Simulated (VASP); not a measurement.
# SnO in VASP: further runs

SnO is run at these levels: PBE, LDA; tasks: single point.

Program: VASP 6.6.1. These are calculated values, not measurements. Logs are shortened: lines on timing, memory, paths and dates and some standing lists are left out, and cuts for length are marked.

**1. The cell of the first run**

The cell holds a slab with vacuum, 4 atoms: a = 3.787 Å, b = 3.759 Å, c = 27.705 Å, α = 90.00°, β = 90.00°, γ = 90.00°.

**2. Single point, PBE**

File INCAR:

```
PREC = Accurate ; ENCUT = 520
EDIFF = 1E-6 ; ISMEAR = -1
SIGMA = 0.02 ; LREAL = F
LASPH = T ; NELM = 120
ALGO = Normal ; ISIF = 2
LWAVE = F ; LCHARG = F
LDIPOL = T ; IDIPOL = 3
DIPOL = 0.5 0.5 0.343 ; GGA = PE
NBANDS = 28 ; GGA_COMPAT = F
NELMDL = -8
```

File KPOINTS:

```
Automatic mesh
0
Gamma
  8 8 1
```

File POSCAR:

```
SnO
1.0
    3.7870113391      0.0000000000      0.0000000000
    0.0000000000      3.7588302967      0.0000000000
    0.0000000000      0.0000000000     27.7045215992
Sn O
2 2
Direct
    0.3000000000      0.0000000000      0.3851753447
    0.8000000000      0.5000000000      0.3006332852
    0.3000000000      0.5000000000      0.3426403352
   -0.2000000000      0.0000000000      0.3431682947
```

Potentials or basis: VASP PAW PBE potentials, release 64 (Sn_d, O).

Run with:

```bash
$ cat potpaw_PBE.64/Sn_d/POTCAR potpaw_PBE.64/O/POTCAR > POTCAR
$ mpirun -np 1 vasp_std > vasp.out
```

OUTCAR:

```text
PREC = Accurate
   ENCUT = 520
   EDIFF = 1E-6
   ISMEAR = -1
   LREAL = F
   LASPH = T
   NELM = 120
   ISIF = 2
   GGA = PE
   NELMDL = -8

 ion  position               nearest neighbor table
   1  0.300  0.000  0.385-   3 2.22   3 2.22   4 2.22   4 2.22   2 3.55   2 3.55   2 3.55   2 3.55

   2  0.800  0.500  0.301-   4 2.22   4 2.22   3 2.22   3 2.22   1 3.55   1 3.55   1 3.55   1 3.55

   3  0.300  0.500  0.343-   1 2.22   1 2.22   2 2.22   2 2.22
   4  0.800  0.000  0.343-   2 2.22   2 2.22   1 2.22   1 2.22

  LATTYP: Found a simple orthorhombic cell.
 ALAT       =     3.7588302967
 B/A-ratio  =     1.0074972904
 C/A-ratio  =     7.3705167332

  Lattice vectors:

 A1 = (   0.0000000000,  -3.7588302967,   0.0000000000)
 A2 = (   3.7870113391,   0.0000000000,   0.0000000000)
 A3 = (   0.0000000000,   0.0000000000,  27.7045215992)

Analysis of symmetry for initial positions (statically):
=====================================================================
 Subroutine PRICEL returns:
 Original cell was already a primitive cell.

 Routine SETGRP: Setting up the symmetry group for a
 simple orthorhombic supercell.

 Subroutine GETGRP returns: Found  8 space group operations
 (whereof  2 operations were pure point group operations)
 out of a pool of  8 trial point group operations.

The static configuration has the point symmetry C_1h.
 The point group associated with its full space group is D_2h.

Analysis of symmetry for dynamics (positions and initial velocities):
=====================================================================
 Subroutine PRICEL returns:
 Original cell was already a primitive cell.

 Routine SETGRP: Setting up the symmetry group for a
 simple orthorhombic supercell.

 Subroutine GETGRP returns: Found  8 space group operations
 (whereof  2 operations were pure point group operations)
 out of a pool of  8 trial point group operations.

The dynamic configuration has the point symmetry C_1h.
 The point group associated with its full space group is D_2h.

 Subroutine INISYM returns: Found  8 space group operations
 (whereof  2 operations are pure point group operations),
 and found     1 'primitive' translations

----------------------------------------------------------------------------------------

                                     Primitive cell

  volume of cell :     394.3665

  direct lattice vectors                    reciprocal lattice vectors
[... 89 lines left out ...]
   NELM   =    120;   NELMIN=  2; NELMDL= -8     # of ELM steps
   EDIFF  = 0.1E-05   stopping-criterion for ELM
   LREAL  =      F    real-space projection
[... 7 lines left out ...]
   TEBEG  =    0.0;   TEEND  =   0.0 temperature during run
   PSTRESS=    0.0 pullay stress
   NELECT =      40.0000    total number of electrons
   NUPDOWN=      -1.0000    fix difference up-down
   EMIN   =  10.00;   EMAX   =-10.00  energy-range for DOS
   EFERMI =   0.00;   METHOD = LEGACY
   ISMEAR =    -1;   SIGMA  =   0.02  broadening in eV -4-tet -1-fermi 0-gaus
   EFERMI_NEDOS =   21; number of points for ismear=-14 and -15
   IALGO  =     38    algorithm
   IMIX   =      4    mixing-type and parameters
     AMIX     =   0.40;   BMIX     =  1.00
     AMIX_MAG =   1.60;   BMIX_MAG =  1.00
  volume/ion in A,a.u.               =      98.59       665.33
  Fermi-wavevector in a.u.,A,eV,Ry     =   0.763475  1.442759  7.930756  0.582894
  Thomas-Fermi vector in A             =   1.863165
   LORBIT       =      0    0 simple, 1 ext, 2 COOP (PROOUT), +10 PAW based schemes
   GGA     = PE    functional components
   LHFCALC =     F    Hartree Fock is set to
   AEXX    =    0.0000 exact exchange contribution
   IVDW    =     0    specifies the selected vdW correction
   LEPSILON=     F    determine dielectric tensor
   LRPA    =     F    only Hartree local field effects (RPA)
 non-spin polarized calculation
  energy-cutoff  :      520.00
  volume of cell :      394.37
 maximum number of plane-waves:     10676
   NGX = 15   NGY = 13   NGZ =103

 dipolmoment           0.000000      0.000000     -0.000000 electrons x Angstroem

 number of electron      40.0000003 magnetization

 dipolmoment           0.000000      0.000000      0.000000 electrons x Angstroem

 Free energy of the ion-electron system (eV)
  ---------------------------------------------------
  ext. energy  EPLUGINS =         0.00000000
  ---------------------------------------------------
  free energy    TOTEN  =       -22.53284099 eV

  energy without entropy =      -22.53284099  energy(sigma->0) =      -22.53284099

 E-fermi :  -2.9260     XC(G=0):  -2.3352

 val. band max:       -3.4232789963   @ k =   0.1250   0.2500   0.0000
 cond. band min:      -0.3562448607   @ k =   0.3750   0.3750   0.0000
 fundamental gap:      3.0670341356
 Fermi energy:        -2.9260172480

 k-point     1 :       0.0000    0.0000    0.0000
  band No.  band energies     occupation
      1     -24.0872      2.00000
      2     -23.6625      2.00000
      3     -23.6205      2.00000
      4     -23.6203      2.00000
      5     -23.5961      2.00000
      6     -23.5675      2.00000
[... 733 lines left out ...]
     27       4.0943      0.00000
     28       4.0943      0.00000

 [... further k-points ...]

------------------------ aborting loop because EDIFF is reached ----------------------------------------

 vacuum level on the upper side and lower side of the slab       (xc-potential included)        -0.007        -0.007

  FORCE on cell =-STRESS in cart. coord.  units (eV):
  Direction    XX          YY          ZZ          XY          YZ          ZX
  --------------------------------------------------------------------------------------
  -------------------------------------------------------------------------------------
  Total        2.1976879      2.1964057      1.4235625     -0.0000000      0.0000000      0.0000000
  in kB        8.9284615      8.9232522      5.7834520     -0.0000000      0.0000000      0.0000000
  external PRESSURE =       7.8783886 kB  Pullay stress =       0.0000000 kB

 VOLUME and BASIS-vectors are now :
 -----------------------------------------------------------------------------
  energy-cutoff  :      520.00
  volume of cell :      394.37
      direct lattice vectors                 reciprocal lattice vectors
     3.787011339  0.000000000  0.000000000     0.264060472  0.000000000  0.000000000
     0.000000000  3.758830297  0.000000000     0.000000000  0.266040210  0.000000000
     0.000000000  0.000000000 27.704521599     0.000000000  0.000000000  0.036095191

 POSITION                                       TOTAL-FORCE (eV/Angst)
 -----------------------------------------------------------------------------------
      1.13610      0.00000     10.67110        -0.000000      0.000000      0.636324
      3.02961      1.87942      8.32890        -0.000000      0.000000     -0.636324
      1.13610      1.87942      9.49269         0.000000     -0.000000     -0.009515
      3.02961      0.00000      9.50731         0.000000     -0.000000      0.009515
 -----------------------------------------------------------------------------------
    total drift:                               -0.000124      0.000000      0.000008

  FREE ENERGIE OF THE ION-ELECTRON SYSTEM (eV)
  ---------------------------------------------------
  free  energy   TOTEN  =       -22.5328409860 eV

  energy  without entropy=      -22.5328409860  energy(sigma->0) =      -22.53284099

 vacuum level on the upper side and lower side of the slab         2.039         2.039
```

OSZICAR:

```text
N       E                     dE             d eps       ncg     rms          rms(c)
DAV:   1     0.348232902721E+03    0.34823E+03   -0.18139E+04  1648   0.120E+03
DAV:   2     0.359970343016E+02   -0.31224E+03   -0.30358E+03  1724   0.291E+02
DAV:   3    -0.243329576356E+02   -0.60330E+02   -0.59822E+02  1980   0.144E+02
[... 17 lines left out ...]
DAV:  21    -0.225328220621E+02   -0.39125E-04   -0.19381E-06  1216   0.147E-02    0.281E-03
DAV:  22    -0.225328266689E+02   -0.46068E-05   -0.37972E-07  1428   0.375E-03    0.205E-03
DAV:  23    -0.225328361136E+02   -0.94447E-05   -0.48182E-07  1240   0.541E-03    0.449E-04
DAV:  24    -0.225328401047E+02   -0.39911E-05   -0.15411E-07  1332   0.329E-03    0.620E-04
DAV:  25    -0.225328409860E+02   -0.88126E-06   -0.46815E-08  1300   0.274E-03
   1 F= -.22532841E+02 E0= -.22532841E+02  d E =-.299118E-11
```

stdout:

```text
POSCAR found type information on POSCAR SnO
 POSCAR found :  2 types and       4 ions
 scaLAPACK will be used
 LDA part: xc-table for (Slater+PW92), standard interpolation
 POSCAR, INCAR and KPOINTS ok, starting setup
 FFT: planning ... GRIDC
 FFT: planning ... GRID_SOFT
 FFT: planning ... GRID
 WAVECAR not read
 entering main loop
```

It took 4.2 min on 1 thread of Oxide Virtual Turin-like, shared host; peak memory 0.49 GiB.

Results:

```yaml
Free_energy: -22.5328 eV
Largest_force: 0.636 eV/Å
Band_gap_on_the_k_mesh: 3.07 eV (least direct gap 3.28 eV)
```

Forces on the atoms (eV/Å):
```
Sn   0.000  0.000  0.636
Sn   0.000  0.000 -0.636
O    0.000  0.000 -0.010
O    0.000  0.000  0.010
```

Levels at points of the mesh, in eV from the valence-band top:
| k point | band 18 | band 19 | band 20 | band 21 | band 22 | band 23 |
| --- | --- | --- | --- | --- | --- | --- |
| (0.00, 0.00, 0.00) | -1.81 | -1.80 | -0.07 | 3.21 | 3.23 | 5.28 |
| (0.50, 0.00, 0.00) | -3.48 | -0.54 | -0.54 | 3.22 | 3.22 | 5.95 |
| (0.00, 0.50, 0.00) | -3.51 | -0.51 | -0.51 | 3.20 | 3.20 | 5.98 |
| (0.50, 0.50, 0.00) | -1.14 | -0.60 | -0.60 | 3.17 | 3.17 | 5.31 |

Caveat: spin-orbit coupling is left out, which moves the levels of the heavy elements.

**3. Single point, LDA**

File INCAR:

```
SYSTEM = SnO
PREC = Accurate
ENCUT = 520
EDIFF = 1E-6
ISMEAR = 0
SIGMA = 0.01
LREAL = .FALSE.
LASPH = .TRUE.
NELM = 120
ALGO = Normal
ISIF = 2
LWAVE = .FALSE.
LCHARG = .FALSE.
LDIPOL = .TRUE.
IDIPOL = 3
DIPOL = 0.5 0.5 0.343
NBANDS = 28
GGA_COMPAT = .FALSE.
NELMDL = -8
```

File KPOINTS:

```
Automatic mesh
0
G
  8 8 1
  0 0 0
```

POSCAR is that of step 2.

Potentials or basis: VASP PAW LDA potentials, release 64 (Sn_d, O).

Run with:

```bash
$ cat potpaw_LDA.64/Sn_d/POTCAR potpaw_LDA.64/O/POTCAR > POTCAR
$ mpirun -np 1 vasp_std > vasp.out
```

OUTCAR:

```text
SYSTEM = SnO
   PREC = Accurate
   ENCUT = 520
   EDIFF = 1E-6
   ISMEAR = 0
   LREAL = .FALSE.
   LASPH = .TRUE.
   NELM = 120
   ISIF = 2
   NELMDL = -8

 ion  position               nearest neighbor table
   1  0.300  0.000  0.385-   3 2.22   3 2.22   4 2.22   4 2.22   2 3.55   2 3.55   2 3.55   2 3.55

   2  0.800  0.500  0.301-   4 2.22   4 2.22   3 2.22   3 2.22   1 3.55   1 3.55   1 3.55   1 3.55

   3  0.300  0.500  0.343-   1 2.22   1 2.22   2 2.22   2 2.22
   4  0.800  0.000  0.343-   2 2.22   2 2.22   1 2.22   1 2.22

  LATTYP: Found a simple orthorhombic cell.
 ALAT       =     3.7588302967
 B/A-ratio  =     1.0074972904
 C/A-ratio  =     7.3705167332

  Lattice vectors:

 A1 = (   0.0000000000,  -3.7588302967,   0.0000000000)
 A2 = (   3.7870113391,   0.0000000000,   0.0000000000)
 A3 = (   0.0000000000,   0.0000000000,  27.7045215992)

Analysis of symmetry for initial positions (statically):
=====================================================================
 Subroutine PRICEL returns:
 Original cell was already a primitive cell.

[... 181 lines left out ...]
 cond. band min:      -0.7259792451   @ k =   0.3750   0.3750   0.0000
 fundamental gap:      2.9514251504
 Fermi energy:        -3.5824975676

 k-point     1 :       0.0000    0.0000    0.0000
  band No.  band energies     occupation
      1     -24.2213      2.00000
      2     -23.8142      2.00000
      3     -23.7774      2.00000
      4     -23.7773      2.00000
      5     -23.7394      2.00000
      6     -23.7213      2.00000
[... 733 lines left out ...]
     27       3.7221      0.00000
     28       3.7221      0.00000

 [... further k-points ...]

------------------------ aborting loop because EDIFF is reached ----------------------------------------

 vacuum level on the upper side and lower side of the slab       (xc-potential included)        -0.006        -0.006

  FORCE on cell =-STRESS in cart. coord.  units (eV):
  Direction    XX          YY          ZZ          XY          YZ          ZX
  --------------------------------------------------------------------------------------
  -------------------------------------------------------------------------------------
  Total       -0.9716177     -0.9703292     -0.4809643      0.0000000      0.0000000      0.0000000
  in kB       -3.9473536     -3.9421186     -1.9539948      0.0000000      0.0000000      0.0000000
  external PRESSURE =      -3.2811557 kB  Pullay stress =       0.0000000 kB

 VOLUME and BASIS-vectors are now :
 -----------------------------------------------------------------------------
  energy-cutoff  :      520.00
  volume of cell :      394.37
      direct lattice vectors                 reciprocal lattice vectors
     3.787011339  0.000000000  0.000000000     0.264060472  0.000000000  0.000000000
     0.000000000  3.758830297  0.000000000     0.000000000  0.266040210  0.000000000
     0.000000000  0.000000000 27.704521599     0.000000000  0.000000000  0.036095191

 POSITION                                       TOTAL-FORCE (eV/Angst)
 -----------------------------------------------------------------------------------
      1.13610      0.00000     10.67110         0.000000     -0.000000     -0.177318
      3.02961      1.87942      8.32890         0.000000      0.000000      0.177318
      1.13610      1.87942      9.49269         0.000000     -0.000000     -0.001453
      3.02961      0.00000      9.50731         0.000000     -0.000000      0.001453
 -----------------------------------------------------------------------------------
    total drift:                               -0.000125      0.000000      0.000015

  FREE ENERGIE OF THE ION-ELECTRON SYSTEM (eV)
  ---------------------------------------------------
  free  energy   TOTEN  =       -25.2764927260 eV

  energy  without entropy=      -25.2764927260  energy(sigma->0) =      -25.27649273

 vacuum level on the upper side and lower side of the slab         2.029         2.029
```

Run time: 4.4 min. Hardware: 1 thread of Oxide Virtual Turin-like, shared host; peak memory 0.42 GiB.

Results:

```yaml
Free_energy: -25.2765 eV
Largest_force: 0.177 eV/Å
Band_gap_on_the_k_mesh: 2.95 eV (least direct gap 3.08 eV)
```

Forces in eV/Å, atoms in the order of the input:
```
Sn   0.000  0.000 -0.177
Sn   0.000  0.000  0.177
O    0.000  0.000 -0.001
O    0.000  0.000  0.001
```

Levels at points of the mesh, in eV from the valence-band top:
```csv
k point,band 16,band 17,band 18,band 19,band 20,band 21,band 22,band 23,band 24,band 25
"(0.00, 0.00, 0.00)",-3.70,-2.23,-1.82,-1.82,-0.07,3.01,3.16,5.50,5.55,5.60
"(0.50, 0.00, 0.00)",-3.94,-3.52,-3.52,-0.55,-0.55,3.13,3.13,5.88,5.88,7.39
"(0.00, 0.50, 0.00)",-3.98,-3.55,-3.55,-0.52,-0.52,3.11,3.11,5.91,5.91,7.36
"(0.50, 0.50, 0.00)",-4.13,-1.14,-1.14,-0.64,-0.64,3.11,3.11,5.26,5.26,6.33
```

Caveat: spin-orbit coupling is left out, which moves the levels of the heavy elements.
